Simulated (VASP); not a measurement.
# GaP (F-43m) in VASP: notebook

The runs below take GaP through single point, with LDA.

Program: VASP 6.6.1. These are calculated values, not measurements. Logs are shortened: lines on timing, memory, paths and dates and some standing lists are left out, and cuts for length are marked.

### 1 The cell of the first run

The structure is cubic, space group F-43m (No. 216). The conventional cell has a = 5.303 Å, b = 5.303 Å, c = 5.303 Å, α = 90.00°, β = 90.00°, γ = 90.00°. Within 3.0 Å of Ga (site symmetry -43m) lie 4 P at 2.30 Å. Within 3.0 Å of P (site symmetry -43m) lie 4 Ga at 2.30 Å.

### 2 Single point, LDA

INCAR

```
PREC     = Accurate       # precision mode
ENCUT    = 500            # plane-wave cutoff, eV
EDIFF    = 1E-6           # SCF threshold, eV
ISMEAR   = 0              # smearing method
SIGMA    = 0.01           # smearing width, eV
LREAL    = False          # projectors in reciprocal space
LASPH    = True           # aspherical terms in the spheres
NELM     = 120            # most SCF steps
ALGO     = Normal         # electronic algorithm
ISIF     = 2              # what is computed and relaxed
LWAVE    = False          # write WAVECAR
LCHARG   = True           # write CHGCAR
GGA      = CA             # functional
LELF     = True           # ELF
LVHAR    = True         
NBANDS   = 16             # bands
GGA_COMPAT= False
```

KPOINTS

```
Automatic mesh
0
Gamma
  10 10 10
```

POSCAR

```
GaP
1.0
    0.0000000000      2.6514294726      2.6514294726
    2.6514294726      0.0000000000      2.6514294726
    2.6514294726      2.6514294726      0.0000000000
Ga P
1 1
Direct
    0.0000000000      0.0000000000      0.0000000000
    0.7500000000      0.7500000000      0.7500000000
```

Potentials or basis: VASP PAW LDA potentials, release 64 (Ga_d, P).

On the command line:

```
$ cat potpaw_LDA.64/Ga_d/POTCAR potpaw_LDA.64/P/POTCAR > POTCAR
$ mpirun -np 1 vasp_std > vasp.out
```

OUTCAR:

```text
PREC = Accurate
   ENCUT = 500
   EDIFF = 1E-6
   ISMEAR = 0
   LREAL = False
   LASPH = True
   NELM = 120
   ISIF = 2
   GGA = CA

 ion  position               nearest neighbor table
   1  0.000  0.000  0.000-   2 2.30   2 2.30   2 2.30   2 2.30
   2  0.750  0.750  0.750-   1 2.30   1 2.30   1 2.30   1 2.30

  LATTYP: Found a face centered cubic cell.
 ALAT       =     5.3028589452

  Lattice vectors:

 A1 = (   0.0000000000,   2.6514294726,   2.6514294726)
 A2 = (   2.6514294726,   0.0000000000,   2.6514294726)
 A3 = (   2.6514294726,   2.6514294726,   0.0000000000)

Analysis of symmetry for initial positions (statically):
=====================================================================
 Subroutine PRICEL returns:
 Original cell was already a primitive cell.

 Routine SETGRP: Setting up the symmetry group for a
 face centered cubic supercell.

 Subroutine GETGRP returns: Found 24 space group operations
 (whereof 24 operations were pure point group operations)
 out of a pool of 48 trial point group operations.

The static configuration has the point symmetry T_d .

Analysis of symmetry for dynamics (positions and initial velocities):
=====================================================================
 Subroutine PRICEL returns:
 Original cell was already a primitive cell.

 Routine SETGRP: Setting up the symmetry group for a
 face centered cubic supercell.

 Subroutine GETGRP returns: Found 24 space group operations
 (whereof 24 operations were pure point group operations)
 out of a pool of 48 trial point group operations.

The dynamic configuration has the point symmetry T_d .

 Subroutine INISYM returns: Found 24 space group operations
 (whereof 24 operations are pure point group operations),
 and found     1 'primitive' translations

----------------------------------------------------------------------------------------

                                     Primitive cell

  volume of cell :      37.2795

  direct lattice vectors                    reciprocal lattice vectors
     0.000000000  2.651429473  2.651429473    -0.188577522  0.188577522  0.188577522
     2.651429473  0.000000000  2.651429473     0.188577522 -0.188577522  0.188577522
     2.651429473  2.651429473  0.000000000     0.188577522  0.188577522 -0.188577522

  length of vectors
     3.749687520  3.749687520  3.749687520     0.326625849  0.326625849  0.326625849

  position of ions in fractional coordinates (direct lattice)
     0.000000000  0.000000000  0.000000000
     0.750000000  0.750000000  0.750000000

  ion indices of the primitive-cell ions
   primitive index   ion index
                 1           1
                 2           2

----------------------------------------------------------------------------------------

 KPOINTS: Automatic mesh

Automatic generation of k-mesh.
 Grid dimensions read from file:
 generate k-points for:   10   10   10

 Generating k-lattice:

  Cartesian coordinates                     Fractional coordinates (reciprocal lattice)
    -0.018857752  0.018857752  0.018857752     0.100000000  0.000000000  0.000000000
     0.018857752 -0.018857752  0.018857752     0.000000000  0.100000000  0.000000000
     0.018857752  0.018857752 -0.018857752     0.000000000  0.000000000  0.100000000

  Length of vectors
     0.032662585  0.032662585  0.032662585

  Shift w.r.t. Gamma in fractional coordinates (k-lattice)
     0.000000000  0.000000000  0.000000000

 Subroutine IBZKPT returns following result:
 ===========================================

 Found     47 irreducible k-points:

 Following reciprocal coordinates:
            Coordinates               Weight
  0.000000  0.000000  0.000000      1.000000
  0.100000  0.000000  0.000000      8.000000
  0.200000  0.000000  0.000000      8.000000
  0.300000  0.000000  0.000000      8.000000
  0.400000  0.000000  0.000000      8.000000
  0.500000  0.000000  0.000000      4.000000
[... 16 lines left out ...]
  0.300000  0.300000  0.000000      6.000000
  0.400000  0.300000  0.000000     24.000000
 [... further k-points ...]
   k-points           NKPTS =     47   k-points in BZ     NKDIM =     47   number of bands    NBANDS=     16
   number of dos      NEDOS =    301   number of ions     NIONS =      2
   total plane-waves  NPLWV =  21952
   dimension x,y,z NGX =    28 NGY =   28 NGZ =   28
   dimension x,y,z NGXF=    56 NGYF=   56 NGZF=   56
   ions per type =               1   1
   NGX,Y,Z   is equivalent  to a cutoff of  12.41, 12.41, 12.41 a.u.
   NGXF,Y,Z  is equivalent  to a cutoff of  24.83, 24.83, 24.83 a.u.
 SYSTEM =  unknown system
   PREC   = accura    normal or accurate (medium, high low for compatibility)
   ISTART =      0    job   : 0-new  1-cont  2-samecut
   ICHARG =      2    charge: 1-file 2-atom 10-const
   ISPIN  =      1    spin polarized calculation?
   LNONCOLLINEAR =      F non collinear calculations
   LSORBIT =      F    spin-orbit coupling
   LASPH  =      T    aspherical Exc in radial PAW
   ENCUT  =  500.0 eV  36.75 Ry    6.06 a.u.   6.84  6.84  6.84*2*pi/ulx,y,z
   NELM   =    120;   NELMIN=  2; NELMDL= -5     # of ELM steps
   EDIFF  = 0.1E-05   stopping-criterion for ELM
   LREAL  =      F    real-space projection
   EDIFFG = 0.1E-04   stopping-criterion for IOM
   NSW    =      0    number of steps for IOM
   IBRION =     -1    ionic relax: 0-MD 1-quasi-New 2-CG
   NFREE  =      0    steps in history (QN), initial steepest desc. (CG)
   ISIF   =      2    stress and relaxation
   ISYM   =      2    0-nonsym 1-usesym 2-fastsym
   POTIM  = 0.5000    time-step for ionic-motion
   TEBEG  =    0.0;   TEEND  =   0.0 temperature during run
   PSTRESS=    0.0 pullay stress
   NELECT =      18.0000    total number of electrons
   NUPDOWN=      -1.0000    fix difference up-down
   EMIN   =  10.00;   EMAX   =-10.00  energy-range for DOS
   EFERMI =   0.00;   METHOD = LEGACY
   ISMEAR =     0;   SIGMA  =   0.01  broadening in eV -4-tet -1-fermi 0-gaus
   EFERMI_NEDOS =   21; number of points for ismear=-14 and -15
   IALGO  =     38    algorithm
   IMIX   =      4    mixing-type and parameters
     AMIX     =   0.40;   BMIX     =  1.00
     AMIX_MAG =   1.60;   BMIX_MAG =  1.00
  volume/ion in A,a.u.               =      18.64       125.79
  Fermi-wavevector in a.u.,A,eV,Ry     =   1.284327  2.427026 22.442751  1.649496
  Thomas-Fermi vector in A             =   2.416527
   LORBIT       =      0    0 simple, 1 ext, 2 COOP (PROOUT), +10 PAW based schemes
   GGA     = CA    functional components
   LHFCALC =     F    Hartree Fock is set to
   AEXX    =    0.0000 exact exchange contribution
   IVDW    =     0    specifies the selected vdW correction
   LEPSILON=     F    determine dielectric tensor
   LRPA    =     F    only Hartree local field effects (RPA)
 non-spin polarized calculation
 Gauss-broadening in eV      SIGMA  =   0.01
  energy-cutoff  :      500.00
  volume of cell :       37.28
 maximum number of plane-waves:       962
   NGX = 13   NGY = 13   NGZ = 13

 number of electron      17.9999987 magnetization

 Free energy of the ion-electron system (eV)
  ---------------------------------------------------
  ext. energy  EPLUGINS =         0.00000000
  ---------------------------------------------------
  free energy    TOTEN  =       -10.42304951 eV

  energy without entropy =      -10.42304951  energy(sigma->0) =      -10.42304951

 E-fermi :   5.4734     XC(G=0): -10.5364

 val. band max:        5.3917072475   @ k =   0.0000   0.0000   0.0000
 cond. band min:       6.7012249093   @ k =   0.4000   0.4000   0.0000
 fundamental gap:      1.3095176618
 Fermi energy:         5.4733824103

 k-point     1 :       0.0000    0.0000    0.0000
  band No.  band energies     occupation
      1      -9.4818      2.00000
      2      -9.4818      2.00000
      3      -9.4818      2.00000
      4      -9.3562      2.00000
      5      -9.3562      2.00000
      6      -7.7682      2.00000
[... 8 lines left out ...]
     15      15.3035      0.00000
     16      15.3035      0.00000

 k-point     2 :       0.1000    0.0000    0.0000
  band No.  band energies     occupation
      1      -9.4943      2.00000
      2      -9.4778      2.00000
      3      -9.4778      2.00000
      4      -9.3564      2.00000
      5      -9.3564      2.00000
      6      -7.6231      2.00000
[... 8 lines left out ...]
     15      14.7660      0.00000
     16      14.9315      0.00000

 k-point     3 :       0.2000    0.0000    0.0000
  band No.  band energies     occupation
      1      -9.5236      2.00000
      2      -9.4682      2.00000
      3      -9.4682      2.00000
      4      -9.3558      2.00000
      5      -9.3558      2.00000
      6      -7.2027      2.00000
[... 8 lines left out ...]
     15      14.2993      0.00000
     16      15.5293      0.00000

 k-point     4 :       0.3000    0.0000    0.0000
  band No.  band energies     occupation
      1      -9.5553      2.00000
      2      -9.4583      2.00000
      3      -9.4583      2.00000
      4      -9.3530      2.00000
      5      -9.3530      2.00000
      6      -6.5544      2.00000
[... 8 lines left out ...]
     15      14.7594      0.00000
     16      15.1278      0.00000

 k-point     5 :       0.4000    0.0000    0.0000
  band No.  band energies     occupation
      1      -9.5786      2.00000
      2      -9.4522      2.00000
      3      -9.4522      2.00000
      4      -9.3488      2.00000
      5      -9.3488      2.00000
      6      -5.8101      2.00000
[... 8 lines left out ...]
     15      16.0953      0.00000
     16      16.0953      0.00000

 k-point     6 :       0.5000    0.0000    0.0000
  band No.  band energies     occupation
      1      -9.5870      2.00000
      2      -9.4504      2.00000
      3      -9.4504      2.00000
      4      -9.3466      2.00000
      5      -9.3466      2.00000
      6      -5.4009      2.00000
[... 8 lines left out ...]
     15      17.3217      0.00000
     16      17.3217      0.00000

 k-point     7 :       0.1000    0.1000    0.0000
  band No.  band energies     occupation
      1      -9.5019      2.00000
      2      -9.4742      2.00000
      3      -9.4742      2.00000
      4      -9.3598      2.00000
      5      -9.3535      2.00000
      6      -7.5751      2.00000
[... 8 lines left out ...]
     15      15.1865      0.00000
     16      15.4664      0.00000

 k-point     8 :       0.2000    0.1000    0.0000
  band No.  band energies     occupation
      1      -9.5251      2.00000
      2      -9.4663      2.00000
      3      -9.4644      2.00000
      4      -9.3630      2.00000
      5      -9.3509      2.00000
      6      -7.2472      2.00000
[... 8 lines left out ...]
     15      15.2962      0.00000
     16      16.2196      0.00000

 k-point     9 :       0.3000    0.1000    0.0000
  band No.  band energies     occupation
      1      -9.5525      2.00000
      2      -9.4579      2.00000
      3      -9.4539      2.00000
      4      -9.3632      2.00000
      5      -9.3479      2.00000
      6      -6.6724      2.00000
[... 8 lines left out ...]
     15      15.5349      0.00000
     16      16.0896      0.00000
[... 172 lines left out ...]
 k-point    19 :       0.5000    0.2000    0.0000
  band No.  band energies     occupation
      1      -9.5917      2.00000
      2      -9.4406      2.00000
      3      -9.4304      2.00000
      4      -9.3681      2.00000
      5      -9.3423      2.00000
      6      -5.1865      2.00000
[... 8 lines left out ...]
     15      17.3651      0.00000
     16      18.3849      0.00000

 k-point    20 :      -0.4000    0.2000    0.0000
  band No.  band energies     occupation
      1      -9.5899      2.00000
      2      -9.4429      2.00000
      3      -9.4324      2.00000
      4      -9.3598      2.00000
      5      -9.3492      2.00000
      6      -5.0597      2.00000
[... 8 lines left out ...]
     15      15.5846      0.00000
     16      18.0498      0.00000

 k-point    21 :      -0.3000    0.2000    0.0000
  band No.  band energies     occupation
      1      -9.5788      2.00000
      2      -9.4462      2.00000
      3      -9.4397      2.00000
      4      -9.3572      2.00000
      5      -9.3538      2.00000
      6      -5.6315      2.00000
[... 8 lines left out ...]
     15      16.6492      0.00000
     16      18.4610      0.00000

 k-point    22 :      -0.2000    0.2000    0.0000
  band No.  band energies     occupation
      1      -9.5611      2.00000
      2      -9.4515      2.00000
      3      -9.4512      2.00000
      4      -9.3612      2.00000
      5      -9.3512      2.00000
      6      -6.3358      2.00000
[... 8 lines left out ...]
     15      17.0209      0.00000
     16      17.8072      0.00000

 k-point    23 :       0.3000    0.3000    0.0000
  band No.  band energies     occupation
      1      -9.5875      2.00000
      2      -9.4278      2.00000
      3      -9.4278      2.00000
      4      -9.3869      2.00000
      5      -9.3377      2.00000
      6      -6.1449      2.00000
[... 8 lines left out ...]
     15      16.6921      0.00000
     16      19.6384      0.00000

 k-point    24 :       0.4000    0.3000    0.0000
  band No.  band energies     occupation
      1      -9.6017      2.00000
      2      -9.4207      2.00000
      3      -9.4176      2.00000
      4      -9.3905      2.00000
      5      -9.3349      2.00000
      6      -5.5534      2.00000
[... 8 lines left out ...]
     15      17.4017      0.00000
     16      19.6172      0.00000

 [... further k-points ...]
[... 5 lines left out ...]
  --------------------------------------------------------------------------------------
  -------------------------------------------------------------------------------------
  Total        1.1807677      1.1807677      1.1807677      0.0000000      0.0000000     -0.0000000
  in kB       50.7463524     50.7463524     50.7463524      0.0000000      0.0000000     -0.0000000
  external PRESSURE =      50.7463524 kB  Pullay stress =       0.0000000 kB

 VOLUME and BASIS-vectors are now :
 -----------------------------------------------------------------------------
  energy-cutoff  :      500.00
  volume of cell :       37.28
      direct lattice vectors                 reciprocal lattice vectors
     0.000000000  2.651429473  2.651429473    -0.188577522  0.188577522  0.188577522
     2.651429473  0.000000000  2.651429473     0.188577522 -0.188577522  0.188577522
     2.651429473  2.651429473  0.000000000     0.188577522  0.188577522 -0.188577522

 POSITION                                       TOTAL-FORCE (eV/Angst)
 -----------------------------------------------------------------------------------
      0.00000      0.00000      0.00000         0.000000      0.000000      0.000000
      3.97714      3.97714      3.97714        -0.000000     -0.000000     -0.000000
 -----------------------------------------------------------------------------------
    total drift:                               -0.000001     -0.000001     -0.000001

  FREE ENERGIE OF THE ION-ELECTRON SYSTEM (eV)
  ---------------------------------------------------
  free  energy   TOTEN  =       -10.4230495101 eV

  energy  without entropy=      -10.4230495101  energy(sigma->0) =      -10.42304951
```

It took 21 s on 1 thread of Intel Xeon 8259CL, shared host; peak memory 0.15 GiB.

What came out:

* Free energy: -10.4230 eV
* Pressure: 5.1 GPa
* Band gap on the k mesh: 1.31 eV (least direct gap 2.33 eV)

Levels at points of the mesh, in eV from the valence-band top:
```tsv
k point	band 6	band 7	band 8	band 9	band 10	band 11	band 12	band 13
(0.00, 0.00, 0.00)	-13.16	0.00	0.00	0.00	2.33	3.76	3.76	3.76
(0.50, 0.00, 0.00)	-10.79	-7.20	-1.26	-1.26	1.77	4.60	4.60	8.19
(0.50, 0.50, 0.00)	-9.76	-7.24	-3.01	-3.01	1.32	1.59	11.08	11.08
```

Caveat: the cell stands under pressure. A k mesh can miss the band edges.

### 3 Single point, LDA

INCAR

```
PREC = Accurate ; ENCUT = 500
EDIFF = 1E-6 ; ISMEAR = 0
SIGMA = 0.01 ; LREAL = F
LASPH = T ; NELM = 120
ALGO = Normal ; ISIF = 2
LWAVE = F ; LCHARG = F
NBANDS = 16 ; GGA_COMPAT = F
```

KPOINTS is that of step 2.

POSCAR is that of step 2.

Potentials or basis: VASP PAW LDA potentials, release 64 (Ga_d, P).

On the command line:

```
$ cat potpaw_LDA.64/Ga_d/POTCAR potpaw_LDA.64/P/POTCAR > POTCAR
$ mpirun -np 1 vasp_std > vasp.out
```

Wall time 21 s (1 thread of Intel Xeon 8259CL, shared host); peak memory 0.15 GiB.

The run converged. Its results:

```
Free energy            : -10.4230 eV
Pressure               : 5.1 GPa
Band gap on the k mesh : 1.31 eV (least direct gap 2.33 eV)
```

Levels at points of the mesh, in eV from the valence-band top:
| k point | band 6 | band 7 | band 8 | band 9 | band 10 | band 11 | band 12 | band 13 |
| --- | --- | --- | --- | --- | --- | --- | --- | --- |
| (0.00, 0.00, 0.00) | -13.16 | 0.00 | 0.00 | 0.00 | 2.33 | 3.76 | 3.76 | 3.76 |
| (0.50, 0.00, 0.00) | -10.79 | -7.20 | -1.26 | -1.26 | 1.77 | 4.60 | 4.60 | 8.19 |
| (0.50, 0.50, 0.00) | -9.76 | -7.24 | -3.01 | -3.01 | 1.32 | 1.59 | 11.08 | 11.08 |

Caveat: the cell stands under pressure.
